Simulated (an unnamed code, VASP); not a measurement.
## One calculation of As, two programs

File INCAR:

```
SYSTEM = As
  ALGO = Normal
  DIPOL = 0.5 0.5 0.758
  EDIFF = 1E-6
  ENCUT = 400
  GGA = PE
  GGA_COMPAT = .False.
  IDIPOL = 3
  ISIF = 2
  ISMEAR = 0
  IVDW = 12
  LASPH = .True.
  LCHARG = .True.
  LDIPOL = .True.
  LELF = .True.
  LREAL = .False.
  LVACPOTAV = .True.
  LVHAR = .True.
  LWAVE = .False.
  NBANDS = 22
  NELM = 120
  NELMDL = -8
  PREC = Accurate
  SIGMA = 0.04
```

Contents of KPOINTS:

```
k-points
0
Gamma
  12 12 1
  0 0 0
```

The input POSCAR:

```
As
1.0
    3.5708955624      0.0000000000      0.0000000000
   -1.7854477812      3.0924862713      0.0000000000
    0.0000000000      0.0000000000     32.6154301971
As
2
Direct
    0.6666666667      0.3333333333      0.7369574664
    0.3333333333      0.6666666667      0.7799203492
```

Input for the unnamed code:

```yaml
crystal:
  lattice:
    - [3.5708955624, 0.0, 0.0]
    - [-1.7854477812, 3.0924862713, 0.0]
    - [0.0, 0.0, 32.6154301971]
  atoms:
    - { symbol: As, position: [0.6666666667, 0.3333333333, 0.7369574664] }
    - { symbol: As, position: [0.3333333333, 0.6666666667, 0.7799203492] }
basis:
  ecutwfc: 420
kpoints:
  mp_grid: { grid: [12, 12, 1] }
hamiltonian:
  xc: pbe
  dispersion: d3bj
  pseudopotentials: { kind: paw, paw: { folder: soft_1 } }
scf:
  occupations: { method: gaussian, width: 0.04 }
  n_extra_bands: 6
  max_iter: 160
output:
  forces: true
  eigenvalues: true
  write_density: true
  write_potential: true
  elf: true
  volumetric_format: npy
efield:
  axis: 3
  dipole_correction: true
```

Alike in both runs: task single point; functional PBE; dispersion D3(BJ); k mesh 12 × 12 × 1; occupations gaussian, width 0.04 eV; no spin polarisation.

|  | VASP | unnamed code |
| --- | --- | --- |
| version | VASP 6.6.1 | unnamed code |
| potentials or method | VASP PAW PBE potentials, release 64 (As_d) | scalar-relativistic, plane waves, PAW |
| plane-wave cutoff (eV) | 400 | 420 |
| valence electrons in the cell | 30 | 30 |

The unnamed code gave:

| Item | Value |
| --- | --- |
| gap on the k mesh at the Fermi level (eV) | 1.53 |
| least direct gap on the mesh (eV) | 2.04 |
| rms of the force components (eV/Å) | 0.021 |

Q: Estimate VASP's values.

A: gap on the k mesh at the Fermi level (eV): 1.54; least direct gap on the mesh (eV): 2.04; rms of the force components (eV/Å): 0.007.

Atom by atom the forces differ by 0.014 eV/Å (rms over components).

How long it took:

|  | unnamed code | VASP |
| --- | --- | --- |
| wall time | 7.2 s | not given |
| run on | 4 threads | 1 core |
| processor | Intel Xeon at 2.5 GHz (Skylake/Cascade Lake) | AMD EPYC 7R43 (Zen 3) |
| launch command | `dft run input.yaml --threads 4 --pin off --max-ram 10240MiB --backend cpu --events-out ev --progress --plain --runs-dir out` | `mpirun -np 1 vasp_std > vasp.out` |

Each time is that of a single run on a host shared with other jobs, which can slow it. A time includes anything else that the run computed. The unnamed code was a development build.
